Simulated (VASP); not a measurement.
**GaH2: single point with PBE**

The system is GaH2.

```
Ga H
1.0
     3.00557    0.00000    0.00000
     0.00000    3.00557    0.00000
     0.00000    0.00000    4.04463
Ga H
1 2
Direct
  0.50000 0.50000 0.50000
  0.50000 0.50000 0.88008
  0.50000 0.50000 0.11992
```

The cell was generated, and may not be a known phase.

```yaml
Program: VASP 6.6.1
Task: single point
Functional: PBE
Potentials_or_basis: VASP PAW PBE potentials, release 64 (Ga_d, H)
Cutoff: 500 eV
k_mesh: 6 × 6 × 4
Occupations: gaussian, width 0.1 eV
Spin: no spin polarisation
Dipole_correction: no
Further_INCAR_settings: ALGO = Normal; EDIFF = 1e-06; NBANDS = 14
```

```json
{
  "Pressure": "7.5 GPa",
  "Largest force": "0.617 eV/Å",
  "Band gap on the k mesh": "zero (an odd number of electrons rules out a gap without spin polarisation)"
}
```

Forces on the atoms (eV/Å):
```
Ga   0.000  0.000  0.000
H    0.000  0.000  0.617
H    0.000  0.000 -0.617
```

Stress tensor (GPa, compression positive):
```
-6.10  0.00  0.00
 0.00 -6.10  0.00
 0.00  0.00 34.81
```

Levels at points of the mesh, in eV from the Fermi level:
```csv
k point,band 5,band 6,band 7,band 8,band 9,band 10,band 11,band 12
"(0.00, 0.00, 0.00)",-14.91,-10.67,-1.95,-1.73,7.11,7.11,8.45,10.63
"(0.50, 0.00, 0.00)",-14.90,-8.95,-2.50,-0.61,0.57,8.20,8.53,9.25
"(0.50, 0.50, 0.00)",-14.85,-7.64,-0.02,-0.02,0.50,3.53,4.69,10.92
"(0.00, 0.00, 0.50)",-14.91,-8.96,-8.29,6.97,7.56,7.92,7.92,11.56
"(0.50, 0.00, 0.50)",-14.91,-8.03,-5.72,-1.68,3.13,9.74,10.07,10.63
"(0.50, 0.50, 0.50)",-14.85,-7.28,-3.28,0.74,0.74,5.80,6.01,6.01
```

Wall time 8.5 s on 1 thread of Intel Xeon 8481C, with other jobs on the host, peak memory 0.15 GiB.

Caveat: the k points lie up to 0.39 Å⁻¹ apart, too coarse for converged energies and pressures of a metal; an odd number of electrons without spin polarisation forces a metal; a magnetic or distorted state may lie lower.
